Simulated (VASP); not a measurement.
A run of VASP 6.6.1:

The input INCAR:

```
PREC     = Accurate       # precision mode
ENCUT    = 520            # plane-wave cutoff, eV
EDIFF    = 1E-5           # SCF threshold, eV
ISMEAR   = -1             # smearing method
SIGMA    = 0.2146         # smearing width, eV
LREAL    = Auto         
LASPH    = True           # aspherical terms in the spheres
NELM     = 80             # most SCF steps
ALGO     = Normal         # electronic algorithm
ISIF     = 2              # what is computed and relaxed
LWAVE    = False          # write WAVECAR
LCHARG   = False          # write CHGCAR
GGA      = PE             # functional
NBANDS   = 86             # bands
ISYM     = 0            
IBRION   = 0              # ionic algorithm
NSW      = 40             # ionic steps
POTIM    = 3.0            # step
TEBEG    = 2490.0       
TEEND    = 2490.0       
NELMIN   = 4            
RANDOM_SEED= 4094 0 0     
MDALGO   = 3            
LANGEVIN_GAMMA= 5 5
```

KPOINTS

```
Automatic mesh
0
Gamma
  1 1 1
  0.25 0.25 0.25
```

Contents of POSCAR:

```
CoSi2
1.0
    7.4169260000     -0.1672480000     -0.1219080000
   -0.1672480000      7.1745680000      0.0683210000
   -0.1219080000      0.0683210000      6.7525770000
Si Co
16 8
Direct
    0.4936436297      0.7068622801      0.6956021145
    0.0158303673      0.7612662002      0.1978398906
    0.1811863276      0.9861680942      0.7993976545
    0.6959210758      0.7756728417      0.0778349392
    0.4243163024      0.3724063980      0.8084810901
    0.8881177535      0.1180294776      0.4416302374
    0.8136326906      0.8345379616      0.6598450758
    0.7112856352      0.3689479361      0.5529616140
    0.3849888138      0.4794284658      0.4009591402
    0.1796253505      0.1891582853      0.3870872719
    0.3330558440      0.6737145823      0.0518754122
    0.8646473979      0.3824166360      0.1339588072
    0.6621916335      0.0998604492      0.0619500674
    0.5811753017      0.9521564905      0.3850949291
    0.3194938704      0.0370810200      0.0773391414
    0.1870446620      0.3783128342      0.0178402745
    0.1453864434      0.6820073151      0.6760233515
    0.9808956246      0.0507788192      0.1587986811
    0.8995468563      0.1465111256      0.7930768602
    0.1447378639      0.3617284913      0.6277330166
    0.2601499516      0.7653754589      0.3962160282
    0.5695921805      0.0891539100      0.7372156898
    0.5659978293      0.4531714845      0.1150897607
    0.7908264623      0.5648214371      0.8337807018
```

Potentials or basis: VASP PAW PBE potentials, release 64 (Si, Co).

Run with:

```bash
$ cat potpaw_PBE.64/Si/POTCAR potpaw_PBE.64/Co/POTCAR > POTCAR
$ mpirun -np 1 vasp_std > vasp.out
```

Hardware: 1 thread of Intel(R) Xeon(R) Platinum 8375C CPU @ 2.90GHz (Ice Lake) (shared host).

Q: How long does it take, and how much memory?

A: It took 37 min on 1 thread of Intel(R) Xeon(R) Platinum 8375C CPU @ 2.90GHz (Ice Lake) (shared host), peak memory 0.47 GiB. Counts: scf iterations 518, k points 1, ion steps 40.
